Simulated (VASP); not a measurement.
# PtSe2 in VASP: single point with LDA

Aim: the single point of PtSe2 with LDA.

Everything below comes from runs of VASP 6.6.1. Logs are shortened: lines on timing, memory, paths and dates and some standing lists are left out, and cuts for length are marked.

## 1. The cell of the first run

The cell holds a sheet with vacuum, 3 atoms: a = 3.730 Å, b = 3.730 Å, c = 16.620 Å, α = 90.00°, β = 90.00°, γ = 120.00°.

## 2. Single point, LDA

File INCAR:

```
ALGO = Normal ; DIPOL = 0.5 0.5 0.500
EDIFF = 1E-6 ; ENCUT = 400
GGA = CA ; GGA_COMPAT = F
IDIPOL = 3 ; ISIF = 2
ISMEAR = 0 ; LASPH = T
LCHARG = T ; LDIPOL = T
LELF = T ; LREAL = F
LVACPOTAV = T ; LVHAR = T
LWAVE = F ; NBANDS = 18
NELM = 120 ; NELMDL = -8
PREC = Accurate ; SIGMA = 0.03
```

File KPOINTS:

```
k-points
0
Gamma
  12 12 1
```

File POSCAR:

```
PtSe2
1.0
    3.7300000000      0.0000000000      0.0000000000
   -1.8650000000      3.2302747561      0.0000000000
    0.0000000000      0.0000000000     16.6200000000
Se Pt
2 1
Direct
    0.3333330000      0.6666670000      0.4211793020
    0.6666670000      0.3333330000      0.5788206980
    0.0000000000      0.0000000000      0.5000000000
```

Potentials or basis: VASP PAW LDA potentials, release 64 (Se, Pt).

Command:

```bash
> cat potpaw_LDA.64/Se/POTCAR potpaw_LDA.64/Pt/POTCAR > POTCAR
> mpirun -np 1 vasp_std > vasp.out
```

OUTCAR:

```text
EDIFF = 1E-6
   ENCUT = 400
   GGA = CA
   ISIF = 2
   ISMEAR = 0
   LASPH = T
   LREAL = F
   NELM = 120
   NELMDL = -8
   PREC = Accurate

 ion  position               nearest neighbor table
   1  0.333  0.667  0.421-   3 2.52   3 2.52   3 2.52
   2  0.667  0.333  0.579-   3 2.52   3 2.52   3 2.52
   3  0.000  0.000  0.500-   1 2.52   2 2.52   1 2.52   2 2.52   2 2.52   1 2.52

  LATTYP: Found a hexagonal cell.
 ALAT       =     3.7300000000
 C/A-ratio  =     4.4557640751

  Lattice vectors:

 A1 = (   3.7300000000,   0.0000000000,   0.0000000000)
 A2 = (  -1.8650000000,   3.2302747561,   0.0000000000)
 A3 = (   0.0000000000,   0.0000000000,  16.6200000000)

Analysis of symmetry for initial positions (statically):
=====================================================================
 Subroutine PRICEL returns:
 Original cell was already a primitive cell.

 Routine SETGRP: Setting up the symmetry group for a
 hexagonal supercell.

 Subroutine GETGRP returns: Found 12 space group operations
 (whereof 12 operations were pure point group operations)
 out of a pool of 24 trial point group operations.

The static configuration has the point symmetry D_3d.

Analysis of symmetry for dynamics (positions and initial velocities):
=====================================================================
 Subroutine PRICEL returns:
 Original cell was already a primitive cell.

 Routine SETGRP: Setting up the symmetry group for a
 hexagonal supercell.

 Subroutine GETGRP returns: Found 12 space group operations
 (whereof 12 operations were pure point group operations)
 out of a pool of 24 trial point group operations.

The dynamic configuration has the point symmetry D_3d.

 Subroutine INISYM returns: Found 12 space group operations
 (whereof 12 operations are pure point group operations),
 and found     1 'primitive' translations

----------------------------------------------------------------------------------------

                                     Primitive cell

  volume of cell :     200.2531

  direct lattice vectors                    reciprocal lattice vectors
     3.730000000  0.000000000  0.000000000     0.268096515  0.154785595  0.000000000
    -1.865000000  3.230274756  0.000000000     0.000000000  0.309571190  0.000000000
     0.000000000  0.000000000 16.620000000     0.000000000  0.000000000  0.060168472

  length of vectors
     3.730000000  3.730000000 16.620000000     0.309571190  0.309571190  0.060168472

  position of ions in fractional coordinates (direct lattice)
     0.333333000  0.666667000  0.421179302
     0.666667000  0.333333000  0.578820698
     0.000000000  0.000000000  0.500000000

  ion indices of the primitive-cell ions
   primitive index   ion index
                 1           1
                 2           2
                 3           3

----------------------------------------------------------------------------------------

 KPOINTS: k-points

Automatic generation of k-mesh.
 Grid dimensions read from file:
 generate k-points for:   12   12    1

 Generating k-lattice:

  Cartesian coordinates                     Fractional coordinates (reciprocal lattice)
     0.022341376  0.012898800  0.000000000     0.083333333  0.000000000  0.000000000
     0.000000000  0.025797599  0.000000000     0.000000000  0.083333333  0.000000000
     0.000000000  0.000000000  0.060168472     0.000000000  0.000000000  1.000000000

  Length of vectors
     0.025797599  0.025797599  0.060168472

  Shift w.r.t. Gamma in fractional coordinates (k-lattice)
     0.000000000  0.000000000  0.000000000

 Subroutine IBZKPT returns following result:
 ===========================================

 Found     19 irreducible k-points:

 Following reciprocal coordinates:
            Coordinates               Weight
  0.000000  0.000000  0.000000      1.000000
  0.083333  0.000000  0.000000      6.000000
  0.166667  0.000000  0.000000      6.000000
  0.250000  0.000000  0.000000      6.000000
  0.333333  0.000000  0.000000      6.000000
  0.416667  0.000000  0.000000      6.000000
[... 11 lines left out ...]
  0.333333  0.250000  0.000000     12.000000
  0.333333  0.333333  0.000000      2.000000
   k-points           NKPTS =     19   k-points in BZ     NKDIM =     19   number of bands    NBANDS=     18
   number of dos      NEDOS =    301   number of ions     NIONS =      3
   total plane-waves  NPLWV =  62208
   dimension x,y,z NGX =    24 NGY =   24 NGZ =  108
   dimension x,y,z NGXF=    48 NGYF=   48 NGZF=  216
   ions per type =               2   1
   NGX,Y,Z   is equivalent  to a cutoff of  10.70, 10.70, 10.80 a.u.
   NGXF,Y,Z  is equivalent  to a cutoff of  21.39, 21.39, 21.61 a.u.
 SYSTEM =  unknown system
   PREC   = accura    normal or accurate (medium, high low for compatibility)
   ISTART =      0    job   : 0-new  1-cont  2-samecut
   ICHARG =      2    charge: 1-file 2-atom 10-const
   ISPIN  =      1    spin polarized calculation?
   LNONCOLLINEAR =      F non collinear calculations
   LSORBIT =      F    spin-orbit coupling
   LASPH  =      T    aspherical Exc in radial PAW
   ENCUT  =  400.0 eV  29.40 Ry    5.42 a.u.   6.08  6.08 27.10*2*pi/ulx,y,z
   NELM   =    120;   NELMIN=  2; NELMDL= -8     # of ELM steps
   EDIFF  = 0.1E-05   stopping-criterion for ELM
   LREAL  =      F    real-space projection
   EDIFFG = 0.1E-04   stopping-criterion for IOM
   NSW    =      0    number of steps for IOM
   IBRION =     -1    ionic relax: 0-MD 1-quasi-New 2-CG
   NFREE  =      0    steps in history (QN), initial steepest desc. (CG)
   ISIF   =      2    stress and relaxation
   ISYM   =      2    0-nonsym 1-usesym 2-fastsym
   POTIM  = 0.5000    time-step for ionic-motion
   TEBEG  =    0.0;   TEEND  =   0.0 temperature during run
   PSTRESS=    0.0 pullay stress
   NELECT =      22.0000    total number of electrons
   NUPDOWN=      -1.0000    fix difference up-down
   EMIN   =  10.00;   EMAX   =-10.00  energy-range for DOS
   EFERMI =   0.00;   METHOD = LEGACY
   ISMEAR =     0;   SIGMA  =   0.03  broadening in eV -4-tet -1-fermi 0-gaus
   EFERMI_NEDOS =   21; number of points for ismear=-14 and -15
   IALGO  =     38    algorithm
   IMIX   =      4    mixing-type and parameters
     AMIX     =   0.40;   BMIX     =  1.00
     AMIX_MAG =   1.60;   BMIX_MAG =  1.00
  volume/ion in A,a.u.               =      66.75       450.46
  Fermi-wavevector in a.u.,A,eV,Ry     =   0.784072  1.481681  8.364439  0.614769
  Thomas-Fermi vector in A             =   1.888130
   LORBIT       =      0    0 simple, 1 ext, 2 COOP (PROOUT), +10 PAW based schemes
   GGA     = CA    functional components
   LHFCALC =     F    Hartree Fock is set to
   AEXX    =    0.0000 exact exchange contribution
   IVDW    =     0    specifies the selected vdW correction
   LEPSILON=     F    determine dielectric tensor
   LRPA    =     F    only Hartree local field effects (RPA)
 non-spin polarized calculation
 Gauss-broadening in eV      SIGMA  =   0.03
  energy-cutoff  :      400.00
  volume of cell :      200.25
 maximum number of plane-waves:      3666
   NGX = 13   NGY = 13   NGZ = 55

 dipolmoment           0.000000      0.000000     -0.000000 electrons x Angstroem

 number of electron      21.9999985 magnetization

 dipolmoment           0.000000      0.000000      0.000000 electrons x Angstroem

 Free energy of the ion-electron system (eV)
  ---------------------------------------------------
  ext. energy  EPLUGINS =         0.00000000
  ---------------------------------------------------
  free energy    TOTEN  =       -16.76697911 eV

  energy without entropy =      -16.76697911  energy(sigma->0) =      -16.76697911

 E-fermi :  -2.3533     XC(G=0):  -4.1211

 val. band max:       -2.5001298517   @ k =   0.0833   0.0000   0.0000
 cond. band min:      -1.1778681310   @ k =   0.2500   0.0000   0.0000
 fundamental gap:      1.3222617207
 Fermi energy:        -2.3533024884

 k-point     1 :       0.0000    0.0000    0.0000
  band No.  band energies     occupation
      1     -16.5063      2.00000
      2     -14.7161      2.00000
      3      -7.6010      2.00000
      4      -7.6010      2.00000
      5      -7.5541      2.00000
      6      -5.3297      2.00000
[... 10 lines left out ...]
     17       3.5092      0.00000
     18       4.9259      0.00000

 k-point     2 :       0.0833    0.0000    0.0000
  band No.  band energies     occupation
      1     -16.4324      2.00000
      2     -14.7215      2.00000
      3      -7.6129      2.00000
      4      -7.5564      2.00000
      5      -7.4800      2.00000
      6      -5.4360      2.00000
[... 10 lines left out ...]
     17       3.6507      0.00000
     18       4.8984      0.00000

 k-point     3 :       0.1667    0.0000    0.0000
  band No.  band energies     occupation
      1     -16.2201      2.00000
      2     -14.7376      2.00000
      3      -7.6229      2.00000
      4      -7.4379      2.00000
      5      -7.2731      2.00000
      6      -5.8232      2.00000
[... 10 lines left out ...]
     17       4.1133      0.00000
     18       4.9296      0.00000

 k-point     4 :       0.2500    0.0000    0.0000
  band No.  band energies     occupation
      1     -15.8999      2.00000
      2     -14.7636      2.00000
      3      -7.6115      2.00000
      4      -7.2939      2.00000
      5      -7.0545      2.00000
      6      -6.3799      2.00000
[... 270 lines left out ...]
      4      -7.3121      2.00000
      5      -6.9100      2.00000
      6      -6.1960      2.00000
[... 10 lines left out ...]
     17       6.3807      0.00000
     18       6.3819      0.00000

 k-point    18 :       0.3333    0.2500    0.0000
  band No.  band energies     occupation
      1     -14.9286      2.00000
      2     -14.8539      2.00000
      3      -7.9894      2.00000
      4      -7.3508      2.00000
      5      -6.9820      2.00000
      6      -6.0374      2.00000
[... 10 lines left out ...]
     17       6.1574      0.00000
     18       6.5395      0.00000

 k-point    19 :       0.3333    0.3333    0.0000
  band No.  band energies     occupation
      1     -14.8613      2.00000
      2     -14.8613      2.00000
      3      -7.7570      2.00000
      4      -7.3693      2.00000
      5      -7.3693      2.00000
      6      -5.9343      2.00000
[... 10 lines left out ...]
     17       6.2216      0.00000
     18       6.3906      0.00000

------------------------ aborting loop because EDIFF is reached ----------------------------------------

  FORCE on cell =-STRESS in cart. coord.  units (eV):
  Direction    XX          YY          ZZ          XY          YZ          ZX
  --------------------------------------------------------------------------------------
  -------------------------------------------------------------------------------------
  Total       -2.2475691     -2.2475691     -1.5134522     -0.0000000      0.0000000     -0.0000000
  in kB      -17.9822620    -17.9822620    -12.1087685     -0.0000000      0.0000000     -0.0000000
  external PRESSURE =     -16.0244308 kB  Pullay stress =       0.0000000 kB

 VOLUME and BASIS-vectors are now :
 -----------------------------------------------------------------------------
  energy-cutoff  :      400.00
  volume of cell :      200.25
      direct lattice vectors                 reciprocal lattice vectors
     3.730000000  0.000000000  0.000000000     0.268096515  0.154785595  0.000000000
    -1.865000000  3.230274756  0.000000000     0.000000000  0.309571190  0.000000000
     0.000000000  0.000000000 16.620000000     0.000000000  0.000000000  0.060168472

 POSITION                                       TOTAL-FORCE (eV/Angst)
 -----------------------------------------------------------------------------------
     -0.00000      2.15352      7.00000         0.000000     -0.000000      0.567778
      1.86500      1.07676      9.62000        -0.000000      0.000000     -0.567778
      0.00000      0.00000      8.31000        -0.000000      0.000000      0.000000
 -----------------------------------------------------------------------------------
    total drift:                                0.000000      0.000000      0.000000

  FREE ENERGIE OF THE ION-ELECTRON SYSTEM (eV)
  ---------------------------------------------------
  free  energy   TOTEN  =       -16.7669791121 eV

  energy  without entropy=      -16.7669791121  energy(sigma->0) =      -16.76697911

 vacuum level on the upper side and lower side of the slab         3.450         3.450
```

Wall time 69 s (1 thread of Intel Xeon (Emerald Rapids), shared host); peak memory 0.21 GiB.

Results:

```
Free energy            : -16.7670 eV
Largest force          : 0.568 eV/Å
Band gap on the k mesh : 1.32 eV (least direct gap 1.54 eV)
```

Forces on the atoms (eV/Å):
```
Se   0.000  0.000  0.568
Se   0.000  0.000 -0.568
Pt   0.000  0.000  0.000
```

Caveat: spin-orbit coupling is left out, which moves the levels of the heavy elements.
